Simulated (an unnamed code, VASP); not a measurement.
## GeSb3O2: VASP beside the unnamed code

```xyz
6
Lattice="4.2226 0.0000 0.0000 0.0000 4.2226 0.0000 0.0000 0.0000 7.4668" Properties=species:S:1:pos:R:3 pbc="T T T"
Ge    0.0000    0.0000    0.0000
Sb    2.1113    2.1113    0.0000
Sb    0.0000    2.1113    3.7837
Sb    2.1113    0.0000    3.6831
O     0.0000    2.1113    5.7684
O     2.1113    0.0000    1.6984
```

Change from the starting cell: species swapped into the Zr2CuSb3 type (P-4m2, No. 115).

Alike in both runs: functional PBE; k mesh 4 × 4 × 2; occupations gaussian, width 0.1 eV; no spin polarisation.

The unnamed code relaxed the structure, and its values are those at the end. VASP's run is a single point on that final structure, the one shown.

|  | VASP | unnamed code |
| --- | --- | --- |
| version | VASP 6.6.1 | unnamed code |
| potentials or method | VASP PAW PBE potentials, release 64 (Ge_d, Sb_d_GW, O) | scalar-relativistic, plane waves, PAW |
| plane-wave cutoff (eV) | 700 | 420 |
| valence electrons in the cell | 71 | 71 |

VASP gave:

```
gap on the k mesh at the Fermi level (eV) : none
pressure (GPa)                            : 0.1
rms of the force components (eV/Å)        : 0.030
```

Q: What did the unnamed code give for the same quantities?

A: gap on the k mesh at the Fermi level (eV): none; pressure (GPa): 0.0; rms of the force components (eV/Å): 0.004.

A gap of «none» marks a metal or a gap that the smearing closes.

The k mesh is coarse, so the values compare programs but aren't converged. Spin-orbit coupling is off throughout.

How long it took:

|  | VASP | unnamed code |
| --- | --- | --- |
| wall time | not given | 114 s |
| run on | 1 core | 1 thread |
| processor | AMD EPYC 7R43 (Zen 3) | Intel Xeon at 2.7 GHz |
| launch command | `mpirun -np 1 vasp_std > vasp.out` | `dft run input.yaml --threads 1 --pin off --max-ram 2560MiB --backend cpu --events-out ev --progress --plain --runs-dir out` |

Each run was timed once on a shared host, so it is rough. The unnamed code's time covers its whole relaxation, of 18 steps. The unnamed code was a development build. These times show the scale of the cost.
